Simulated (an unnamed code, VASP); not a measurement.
GaN: VASP beside the unnamed code

File INCAR:

```
ALGO = Normal
DIPOL = 0.5 0.5 0.647
EDIFF = 1E-6
ENCUT = 520
GGA = PS
GGA_COMPAT = False
IDIPOL = 3
ISIF = 2
ISMEAR = 0
IVDW = 12
LASPH = True
LCHARG = False
LDIPOL = True
LREAL = False
LWAVE = False
NBANDS = 16
NELM = 120
NELMDL = -8
PREC = Accurate
SIGMA = 0.04
```

KPOINTS

```
k-points
0
Gamma
  12 12 1
```

The input POSCAR:

```
GaN
1.0
    3.1813364868      0.0000000000      0.0000000000
   -1.5906682434      2.7551182155      0.0000000000
    0.0000000000      0.0000000000     21.4000000000
Ga N
1 1
Direct
    0.3333333333      0.6666666667      0.6460091247
    0.0000000000      0.0000000000      0.6473096638
```

Input for the unnamed code:

```yaml
crystal:
  lattice:
    - [3.1813364868, 0.0, 0.0]
    - [-1.5906682434, 2.7551182155, 0.0]
    - [0.0, 0.0, 21.4]
  atoms:
    - { symbol: Ga, position: [0.3333333333, 0.6666666667, 0.6460091247] }
    - { symbol: "N", position: [0.0, 0.0, 0.6473096638] }
basis:
  ecutwfc: 420
kpoints:
  mp_grid: { grid: [12, 12, 1] }
hamiltonian:
  xc: pbesol
  dispersion: d3bj
  pseudopotentials: { kind: paw, paw: { folder: soft_1 } }
scf:
  occupations: { method: gaussian, width: 0.04 }
  n_extra_bands: 6
  max_iter: 160
output:
  forces: true
  eigenvalues: true
efield:
  axis: 3
  dipole_correction: true
```

Alike in both runs: task single point; functional PBEsol; dispersion D3(BJ); k mesh 12 × 12 × 1; occupations gaussian, width 0.04 eV; no spin polarisation.

|  | VASP | unnamed code |
| --- | --- | --- |
| version | VASP 6.6.1 | unnamed code |
| potentials or method | VASP PAW PBE potentials, release 64 (Ga_d, N), cutoff 520 eV | scalar-relativistic, plane waves, PAW |
| valence electrons in the cell | 18 | 18 |

|  | VASP | unnamed code | unnamed code less VASP |
| --- | --- | --- | --- |
| gap on the k mesh at the Fermi level (eV) | 2.34 | 2.34 | -0.005 |
| least direct gap on the mesh (eV) | 2.59 | 2.58 | -0.012 |
| rms of the force components (eV/Å) | 0.061 | 0.059 | -0.0019 |

VASP's potentials were made for PBE, not for PBEsol, and the unnamed code warns of the same on its side. Atom by atom the forces differ by 0.002 eV/Å (rms over components).

Run times:

|  | VASP | unnamed code |
| --- | --- | --- |
| wall time | not given | 4.3 s |
| run on | 1 core | 2 threads |
| processor | Intel Xeon 6975P-C (Granite Rapids) | Intel Xeon Platinum 8259CL (Skylake/Cascade Lake) |
| launch command | `mpirun -np 1 vasp_std > vasp.out` | `dft run input.yaml --threads 2 --pin off --max-ram 5120MiB --backend cpu --events-out ev --progress --plain --runs-dir out` |

Each time is that of a single run on a shared host, so it is rough. A time includes anything else that the run computed. The unnamed code was a development build. These times show the scale of the cost.
